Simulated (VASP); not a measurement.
A run of VASP 6.6.1:

INCAR

```
PREC = Accurate
ENCUT = 520
EDIFF = 1E-7
ISMEAR = 0
SIGMA = 0.1
LREAL = False
LASPH = True
NELM = 120
ALGO = Normal
ISIF = 2
LWAVE = False
LCHARG = False
LDIPOL = True
IDIPOL = 3
DIPOL = 0.5 0.5 0.338
GGA = PE
IBRION = 2
NSW = 36
EDIFFG = -0.025
GGA_COMPAT = False
NELMIN = 4
NELMDL = -8
```

The input KPOINTS:

```
Automatic mesh
0
Gamma
  9 7 1
```

POSCAR

```
Al4O
1.0
    2.8567582919      0.0000000000      0.0000000000
    0.0000000000      4.0400663209      0.0000000000
    0.0000000000      0.0000000000     19.7432786760
Al O
4 1
Selective dynamics
Direct
    0.5000000000      0.5000000000      0.2026005946  F F F
    0.0000000000      0.0000000000      0.2749482108  F F F
    0.5000000000      0.5000000000      0.3495466420  F F F
    0.0000000000      0.0000000000      0.4175232904  F F F
    0.5000000000      0.2000000000      0.4434979645  F F T
```

Potentials or basis: VASP PAW PBE potentials, release 64 (Al, O).

Launch:

```sh
$ cat potpaw_PBE.64/Al/POTCAR potpaw_PBE.64/O/POTCAR > POTCAR
$ mpirun -np 1 vasp_std > vasp.out
```

Hardware: 1 thread of Intel Xeon 8259CL, with other jobs on the host.

Problem. Estimate the wall time of this run.

Solution. Run time: 4.7 min on 1 thread of Intel Xeon 8259CL, on a shared host, peak memory 0.35 GiB. Counts: scf iterations 61, k points 20, ion steps 3.
